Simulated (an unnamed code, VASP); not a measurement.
Two plane-wave programs on TiB4

```
Ti B
1.0
     1.55587   -4.36952    0.00000
     1.55587    4.36952    0.00000
     0.00000    0.00000    3.06411
Ti B
1 4
Direct
  0.00000 0.00000 0.00000
  0.59592 0.40408 0.50000
  0.29882 0.70118 0.00000
  0.70118 0.29882 0.00000
  0.40408 0.59592 0.50000
```

Change from the starting cell: the structure that the rattled cell fell into.

Alike in both runs: task single point; functional PBE; k mesh 6 × 6 × 6; occupations gaussian, width 0.1 eV; collinear spin.

|  | VASP | unnamed code |
| --- | --- | --- |
| version | VASP 6.6.1 | unnamed code |
| potentials or method | VASP PAW PBE potentials, release 64 (Ti_sv, B) | scalar-relativistic, plane waves, PAW |
| plane-wave cutoff (eV) | 520 | 420 |
| valence electrons in the cell | 24 | 24 |

The unnamed code gave:

| Quantity | Value |
| --- | --- |
| gap on the k mesh at the Fermi level (eV) | none |
| pressure (GPa) | -0.2 |
| traceless stress, the component that is largest in VASP (GPa) | 1.07 |
| rms of the force components (eV/Å) | 0.031 |
| net moment per atom (μB) | 0.00 |

Question: What did VASP give for the same quantities?

Answer: gap on the k mesh at the Fermi level (eV): none; pressure (GPa): 0.0; traceless stress, the component that is largest in VASP (GPa): 1.08; rms of the force components (eV/Å): 0.028; net moment per atom (μB): 0.00.

Atom by atom the forces differ by 0.006 eV/Å (rms over components). A gap of «none» marks a metal or a gap that the smearing closes. The unnamed code's warnings: seeded moment not kept.

How long it took:

- unnamed code: 19 s of wall time on 1 thread of an Arm Neoverse N1, started by `dft run input.yaml --threads 1 --pin off --max-ram 2560MiB --backend cpu --events-out ev --progress --plain --runs-dir out`.

Each time is that of a single run on a host shared with other jobs, which can slow it. A run may also have computed things that aren't shown. The unnamed code was a development build. These times show the scale of the cost.
